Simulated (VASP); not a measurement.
Here is a VASP 6.6.1 calculation.

File INCAR:

```
SYSTEM = MgSe
PREC = Accurate
ENCUT = 600
EDIFF = 1E-6
ISMEAR = 0
SIGMA = 0.01
LREAL = .False.
LASPH = .True.
NELM = 120
ALGO = Normal
ISIF = 2
LWAVE = .False.
LCHARG = .True.
GGA = PE
LELF = .True.
LVHAR = .True.
NBANDS = 11
GGA_COMPAT = .False.
```

File KPOINTS:

```
Automatic mesh
0
Gamma
  6 6 6
  0 0 0
```

The input POSCAR:

```
MgSe
1.0
    0.0000000000      2.9735414855      2.9735414855
    2.9735414855      0.0000000000      2.9735414855
    2.9735414855      2.9735414855      0.0000000000
Mg Se
1 1
Direct
    0.0000000000      0.0000000000      0.0000000000
    0.2500000000      0.2500000000      0.2500000000
```

Potentials or basis: VASP PAW PBE potentials, release 64 (Mg, Se).

Launch:

```console
$ cat potpaw_PBE.64/Mg/POTCAR potpaw_PBE.64/Se/POTCAR > POTCAR
$ mpirun -np 1 vasp_std > vasp.out
```

Q: Estimate the pressure.

A: 1.1 GPa.

Q: Estimate the band gap on the k mesh.

A: 2.64 eV, direct.

As with any semilocal functional, this PBE gap is likely too small.

Run time: the PBE single point behind this (2 atoms in its input) took 7.7 s (wall time) on one MPI rank of Intel Xeon 6975P-C (Granite Rapids). The host was shared with other jobs, which can slow a run.
